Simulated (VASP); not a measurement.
Input of a VASP 6.6.1 run:

INCAR

```
SYSTEM = Zr3Si
  ALGO = Normal
  EDIFF = 1E-6
  ENCUT = 500
  GGA = PE
  GGA_COMPAT = .FALSE.
  ISIF = 2
  ISMEAR = 0
  LASPH = .TRUE.
  LCHARG = .TRUE.
  LELF = .TRUE.
  LREAL = .FALSE.
  LVHAR = .TRUE.
  LWAVE = .FALSE.
  NBANDS = 28
  NELM = 120
  PREC = Accurate
  SIGMA = 0.1
```

KPOINTS

```
k-points
0
G
  6 6 6
  0 0 0
```

POSCAR

```
Zr3Si
1.0
    0.0000000000      3.2261721400      3.2261721400
    3.2261721400      0.0000000000      3.2261721400
    3.2261721400      3.2261721400      0.0000000000
Zr Si
3 1
Direct
    0.5000000000      0.5000000000      0.5000000000
    0.7500000000      0.7500000000      0.7500000000
    0.2500000000      0.2500000000      0.2500000000
    0.0000000000      0.0000000000      0.0000000000
```

Potentials or basis: VASP PAW PBE potentials, release 64 (Zr_sv, Si).

The run is started by

```sh
$ cat potpaw_PBE.64/Zr_sv/POTCAR potpaw_PBE.64/Si/POTCAR > POTCAR
$ mpirun -np 1 vasp_std > vasp.out
```

(1) What does it give for the band gap on the k mesh?

(2) What does it give for the pressure?

## Answers

(1) zero (bands 20 and 21 overlap by 1.02 eV).

(2) 26.1 GPa.

Caveat: the cell stands under pressure.

Cost: the PBE single point behind this (4 atoms in its input) needed 51 s (wall time) on one MPI rank of Intel Xeon 8259CL. The host was shared with other jobs.
